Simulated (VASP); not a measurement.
# Au (Cm) in VASP: single point with PBEsol

Aim: the single point of Au with PBEsol.

All numbers are computed with VASP 6.6.1; they aren't measurements. Logs are shortened: lines on timing, memory, paths and dates and some standing lists are left out, and cuts for length are marked.

## 1. The cell of the first run

The typed cell holds 7 atoms: a = 5.756 Å, b = 5.756 Å, c = 5.756 Å, α = 60.00°, β = 60.00°, γ = 60.00°.

## 2. Single point, PBEsol

Contents of INCAR:

```
ALGO = Normal
EDIFF = 1E-6
ENCUT = 400
GGA = PS
GGA_COMPAT = F
ISIF = 2
ISMEAR = -1
LASPH = T
LCHARG = F
LREAL = F
LWAVE = F
NBANDS = 48
NELM = 120
PREC = Accurate
SIGMA = 0.05
```

Contents of KPOINTS:

```
k-points
0
Gamma
  2 2 2
```

Contents of POSCAR:

```
Au
1.0
    0.0000000000      4.0700000000      4.0700000000
    4.0700000000      0.0000000000      4.0700000000
    4.0700000000      4.0700000000      0.0000000000
Au
7
Direct
   -0.0604929975      0.0605030713      0.2501517199
    0.0440469287      0.6095668305     -0.0768705160
    0.0224527027      0.4990839066      0.4891642506
    0.5009203931     -0.0224867322      0.0106840295
    0.3904746929     -0.0440314496      0.5767090909
    0.5512939803      0.4486664619      0.0020281327
    0.5513042998      0.4486976658      0.4981335381
```

Potentials or basis: VASP PAW PBE potentials, release 64 (Au).

Launch:

```bash
$ cat potpaw_PBE.64/Au/POTCAR > POTCAR
$ mpirun -np 1 vasp_std > vasp.out
```

OUTCAR:

```text
EDIFF = 1E-6
   ENCUT = 400
   GGA = PS
   ISIF = 2
   ISMEAR = -1
   LASPH = T
   LREAL = F
   NELM = 120
   PREC = Accurate

 ion  position               nearest neighbor table
   1  0.940  0.061  0.250-   7 2.65   6 2.65   4 2.69   3 2.69   5 2.95   2 2.95   2 3.58   5 3.58
                             2 3.58   5 3.58
   2  0.044  0.610  0.923-   4 2.72   7 2.79   6 2.79   5 2.82   3 2.94   3 2.94   1 2.95   6 3.17
                             7 3.17   4 3.21   1 3.58   1 3.58
   3  0.022  0.499  0.489-   1 2.69   5 2.72   7 2.84   6 2.84   6 2.93   7 2.93   2 2.94   2 2.94
                             5 3.21
   4  0.501  0.978  0.011-   1 2.69   2 2.72   7 2.84   6 2.84   6 2.93   7 2.93   5 2.94   5 2.94
                             2 3.21
   5  0.390  0.956  0.577-   3 2.72   7 2.79   6 2.79   2 2.82   4 2.94   4 2.94   1 2.95   6 3.17
                             7 3.17   3 3.21   1 3.58   1 3.58
   6  0.551  0.449  0.002-   1 2.65   2 2.79   5 2.79   4 2.84   3 2.84   7 2.86   7 2.90   4 2.93
                             3 2.93   5 3.17   2 3.17
   7  0.551  0.449  0.498-   1 2.65   2 2.79   5 2.79   3 2.84   4 2.84   6 2.86   6 2.90   4 2.93
                             3 2.93   5 3.17   2 3.17

  LATTYP: Found a face centered cubic cell.
 ALAT       =     8.1400000000

  Lattice vectors:

 A1 = (   0.0000000000,   4.0700000000,   4.0700000000)
 A2 = (   4.0700000000,   0.0000000000,   4.0700000000)
 A3 = (   4.0700000000,   4.0700000000,   0.0000000000)

Analysis of symmetry for initial positions (statically):
=====================================================================
 Subroutine PRICEL returns:
 Original cell was already a primitive cell.

 Routine SETGRP: Setting up the symmetry group for a
 face centered cubic supercell.

 Subroutine GETGRP returns: Found  1 space group operations
 (whereof  1 operations were pure point group operations)
 out of a pool of 48 trial point group operations.

The static configuration has the point symmetry C_1 .

Analysis of symmetry for dynamics (positions and initial velocities):
=====================================================================
 Subroutine PRICEL returns:
 Original cell was already a primitive cell.

 Routine SETGRP: Setting up the symmetry group for a
 face centered cubic supercell.

 Subroutine GETGRP returns: Found  1 space group operations
 (whereof  1 operations were pure point group operations)
 out of a pool of 48 trial point group operations.

The dynamic configuration has the point symmetry C_1 .

 Subroutine INISYM returns: Found  1 space group operations
 (whereof  1 operations are pure point group operations),
 and found     1 'primitive' translations

----------------------------------------------------------------------------------------

                                     Primitive cell

  volume of cell :     134.8383

  direct lattice vectors                    reciprocal lattice vectors
     0.000000000  4.070000000  4.070000000    -0.122850123  0.122850123  0.122850123
     4.070000000  0.000000000  4.070000000     0.122850123 -0.122850123  0.122850123
     4.070000000  4.070000000  0.000000000     0.122850123  0.122850123 -0.122850123

  length of vectors
     5.755849199  5.755849199  5.755849199     0.212782654  0.212782654  0.212782654

  position of ions in fractional coordinates (direct lattice)
     0.939507003  0.060503071  0.250151720
     0.044046929  0.609566831  0.923129484
     0.022452703  0.499083907  0.489164251
     0.500920393  0.977513268  0.010684029
     0.390474693  0.955968550  0.576709091
     0.551293980  0.448666462  0.002028133
     0.551304300  0.448697666  0.498133538

  ion indices of the primitive-cell ions
   primitive index   ion index
                 1           1
                 2           2
                 3           3
                 4           4
                 5           5
                 6           6
                 7           7

----------------------------------------------------------------------------------------

 KPOINTS: k-points

Automatic generation of k-mesh.
 Grid dimensions read from file:
 generate k-points for:    2    2    2

 Generating k-lattice:

  Cartesian coordinates                     Fractional coordinates (reciprocal lattice)
    -0.061425061  0.061425061  0.061425061     0.500000000  0.000000000  0.000000000
     0.061425061 -0.061425061  0.061425061     0.000000000  0.500000000  0.000000000
     0.061425061  0.061425061 -0.061425061     0.000000000  0.000000000  0.500000000

  Length of vectors
     0.106391327  0.106391327  0.106391327

  Shift w.r.t. Gamma in fractional coordinates (k-lattice)
     0.000000000  0.000000000  0.000000000

 Subroutine IBZKPT returns following result:
 ===========================================

 Found      8 irreducible k-points:

 Following reciprocal coordinates:
            Coordinates               Weight
  0.000000  0.000000  0.000000      1.000000
  0.500000  0.000000  0.000000      1.000000
  0.000000  0.500000  0.000000      1.000000
  0.000000  0.000000  0.500000      1.000000
  0.500000  0.500000  0.500000      1.000000
  0.500000  0.500000  0.000000      1.000000
  0.000000  0.500000  0.500000      1.000000
  0.500000  0.000000  0.500000      1.000000
   k-points           NKPTS =      8   k-points in BZ     NKDIM =      8   number of bands    NBANDS=     48
   number of dos      NEDOS =    301   number of ions     NIONS =      7
   total plane-waves  NPLWV =  64000
   dimension x,y,z NGX =    40 NGY =   40 NGZ =   40
   dimension x,y,z NGXF=    80 NGYF=   80 NGZF=   80
   ions per type =               7
   NGX,Y,Z   is equivalent  to a cutoff of  11.55, 11.55, 11.55 a.u.
   NGXF,Y,Z  is equivalent  to a cutoff of  23.11, 23.11, 23.11 a.u.
 SYSTEM =  unknown system
   PREC   = accura    normal or accurate (medium, high low for compatibility)
   ISTART =      0    job   : 0-new  1-cont  2-samecut
   ICHARG =      2    charge: 1-file 2-atom 10-const
   ISPIN  =      1    spin polarized calculation?
   LNONCOLLINEAR =      F non collinear calculations
   LSORBIT =      F    spin-orbit coupling
   LASPH  =      T    aspherical Exc in radial PAW
   ENCUT  =  400.0 eV  29.40 Ry    5.42 a.u.   9.39  9.39  9.39*2*pi/ulx,y,z
   NELM   =    120;   NELMIN=  2; NELMDL= -5     # of ELM steps
   EDIFF  = 0.1E-05   stopping-criterion for ELM
   LREAL  =      F    real-space projection
   EDIFFG = 0.1E-04   stopping-criterion for IOM
   NSW    =      0    number of steps for IOM
   IBRION =     -1    ionic relax: 0-MD 1-quasi-New 2-CG
   NFREE  =      0    steps in history (QN), initial steepest desc. (CG)
   ISIF   =      2    stress and relaxation
   ISYM   =      2    0-nonsym 1-usesym 2-fastsym
   POTIM  = 0.5000    time-step for ionic-motion
   TEBEG  =    0.0;   TEEND  =   0.0 temperature during run
   PSTRESS=    0.0 pullay stress
   NELECT =      77.0000    total number of electrons
   NUPDOWN=      -1.0000    fix difference up-down
   EMIN   =  10.00;   EMAX   =-10.00  energy-range for DOS
   EFERMI =   0.00;   METHOD = LEGACY
   ISMEAR =    -1;   SIGMA  =   0.05  broadening in eV -4-tet -1-fermi 0-gaus
   EFERMI_NEDOS =   21; number of points for ismear=-14 and -15
   IALGO  =     38    algorithm
   IMIX   =      4    mixing-type and parameters
     AMIX     =   0.40;   BMIX     =  1.00
     AMIX_MAG =   1.60;   BMIX_MAG =  1.00
  volume/ion in A,a.u.               =      19.26       129.99
  Fermi-wavevector in a.u.,A,eV,Ry     =   1.358211  2.566647 25.099182  1.844738
  Thomas-Fermi vector in A             =   2.485064
   LORBIT       =      0    0 simple, 1 ext, 2 COOP (PROOUT), +10 PAW based schemes
   GGA     = PS    functional components
   LHFCALC =     F    Hartree Fock is set to
   AEXX    =    0.0000 exact exchange contribution
   IVDW    =     0    specifies the selected vdW correction
   LEPSILON=     F    determine dielectric tensor
   LRPA    =     F    only Hartree local field effects (RPA)
 non-spin polarized calculation
  energy-cutoff  :      400.00
  volume of cell :      134.84
 maximum number of plane-waves:      2452
 NGX is ok and might be reduce to    40

 number of electron      76.9999992 magnetization

 Free energy of the ion-electron system (eV)
  ---------------------------------------------------
  ext. energy  EPLUGINS =         0.00000000
  ---------------------------------------------------
  free energy    TOTEN  =       -25.21527314 eV

  energy without entropy =      -25.17071549  energy(sigma->0) =      -25.19299432

 E-fermi :   7.4425     XC(G=0): -12.0828

 val. band max:        7.4340616165   @ k =   0.0000   0.5000   0.0000
 cond. band min:       8.0070520983   @ k =   0.0000   0.0000   0.5000
 fundamental gap:      0.5729904818
 Fermi energy:         7.4425106289

 k-point     1 :       0.0000    0.0000    0.0000
  band No.  band energies     occupation
      1      -1.5568      2.00000
      2       0.8666      2.00000
      3       0.9472      2.00000
      4       1.1220      2.00000
      5       1.3042      2.00000
      6       1.3754      2.00000
[... 40 lines left out ...]
     47      11.0849      0.00000
     48      12.3146      0.00000

 k-point     2 :       0.5000    0.0000    0.0000
  band No.  band energies     occupation
      1      -0.2551      2.00000
      2       0.8139      2.00000
      3       0.8505      2.00000
      4       1.2741      2.00000
      5       1.4025      2.00000
      6       1.8296      2.00000
[... 40 lines left out ...]
     47      14.1792      0.00000
     48      15.3455      0.00000

 k-point     3 :       0.0000    0.5000    0.0000
  band No.  band energies     occupation
      1      -0.2549      2.00000
      2       0.8137      2.00000
      3       0.8506      2.00000
      4       1.2744      2.00000
      5       1.4027      2.00000
      6       1.8297      2.00000
[... 244 lines left out ...]
     47      15.0618      0.00000
     48      15.2992      0.00000

 k-point     8 :       0.5000    0.0000    0.5000
  band No.  band energies     occupation
      1       0.4605      2.00000
      2       0.8163      2.00000
      3       1.2753      2.00000
      4       1.5632      2.00000
      5       1.7274      2.00000
      6       1.7518      2.00000
[... 40 lines left out ...]
     47      15.0621      0.00000
     48      15.2995      0.00000

------------------------ aborting loop because EDIFF is reached ----------------------------------------

  FORCE on cell =-STRESS in cart. coord.  units (eV):
  Direction    XX          YY          ZZ          XY          YZ          ZX
  --------------------------------------------------------------------------------------
  -------------------------------------------------------------------------------------
  Total       -2.0891685     -2.1046795     -5.4812631     -1.7877240      0.0013095     -0.0000434
  in kB      -24.8239470    -25.0082521    -65.1295397    -21.2421188      0.0155593     -0.0005157
  external PRESSURE =     -38.3205796 kB  Pullay stress =       0.0000000 kB

 VOLUME and BASIS-vectors are now :
 -----------------------------------------------------------------------------
  energy-cutoff  :      400.00
  volume of cell :      134.84
      direct lattice vectors                 reciprocal lattice vectors
     0.000000000  4.070000000  4.070000000    -0.122850123  0.122850123  0.122850123
     4.070000000  0.000000000  4.070000000     0.122850123 -0.122850123  0.122850123
     4.070000000  4.070000000  0.000000000     0.122850123  0.122850123 -0.122850123

 POSITION                                       TOTAL-FORCE (eV/Angst)
 -----------------------------------------------------------------------------------
      1.26437      4.84191      4.07004         0.004701     -0.005713     -0.000042
      6.23807      3.93641      2.66021        -0.004324      0.005186     -0.001886
      4.02217      2.08228      2.12265         0.002279     -0.000967     -0.000668
      4.02196      2.08223      6.01722         0.002360     -0.000965      0.000789
      6.23800      3.93644      5.48002        -0.004373      0.005251      0.001668
      1.83433      2.25202      4.06984        -0.001006     -0.000157      0.000106
      3.85360      4.27121      4.07001         0.000362     -0.002635      0.000032
 -----------------------------------------------------------------------------------
    total drift:                               -0.000112      0.000112      0.000004

  FREE ENERGIE OF THE ION-ELECTRON SYSTEM (eV)
  ---------------------------------------------------
  free  energy   TOTEN  =       -25.2152731420 eV

  energy  without entropy=      -25.1707154900  energy(sigma->0) =      -25.19299432
```

Run time: 26 s. Hardware: 1 thread of Intel Xeon 8481C, shared host; peak memory 0.24 GiB.

What came out:

| Property | Result |
| --- | --- |
| Free energy | -25.2153 eV |
| Pressure | -3.8 GPa |
| Largest force | 0.007 eV/Å |
| Band gap on the k mesh | zero (an odd number of electrons rules out a gap without spin polarisation) |

Forces in eV/Å, atoms in the order of the input:
```
Au   0.005 -0.006  0.000
Au  -0.004  0.005 -0.002
Au   0.002 -0.001 -0.001
Au   0.002 -0.001  0.001
Au  -0.004  0.005  0.002
Au  -0.001  0.000  0.000
Au   0.000 -0.003  0.000
```

Caveat: the k points lie up to 0.67 Å⁻¹ apart, too coarse for converged energies and pressures of a metal; the PAW data sets were made with another functional, which shifts forces and pressure a little; spin-orbit coupling is left out, which moves the levels of the heavy elements.

The gap in the log of VASP goes by the Fermi energy; the results here count the filled bands.